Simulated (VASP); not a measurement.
B5As2, 7 atoms in the cell. It takes space group R-3m (No. 166, trigonal). The conventional cell has a = 4.751 Å, b = 4.751 Å, c = 13.487 Å, α = 90.00°, β = 90.00°, γ = 120.00°. B (site symmetry 3m) has 3 B at 1.66 Å and 1 As at 2.15 Å within 2.2 Å. B (site symmetry 2/m) has 2 B at 1.66 Å within 2.2 Å. Within 2.9 Å of As (site symmetry 3m) lie 10 B at 2.15 to 2.78 Å and 1 As at 2.83 Å. The cell was generated, and may not be a known phase.

```yaml
Program: VASP 6.6.1
Task: single point
Functional: PBE
Potentials_or_basis: VASP PAW PBE potentials, release 64 (B, As)
Cutoff: 500 eV
k_mesh: 4 × 4 × 4
Occupations: gaussian, width 0.2 eV
Spin: no spin polarisation
Dipole_correction: no
Further_INCAR_settings: ALGO = Normal; EDIFF = 1e-06; NBANDS = 22
```

Potentials or basis: VASP PAW PBE potentials, release 64 (B, As).

The run is started by

```console
$ cat potpaw_PBE.64/B/POTCAR potpaw_PBE.64/As/POTCAR > POTCAR
$ mpirun -np 1 vasp_std > vasp.out
```

Hardware: 1 thread of Intel Xeon 8481C, with other jobs on the host.

Task: Estimate the wall time of this run.

Result: Run time: 31 s on 1 thread of Intel Xeon 8481C, with other jobs on the host, peak memory 0.24 GiB. Counts: scf iterations 15, k points 13.
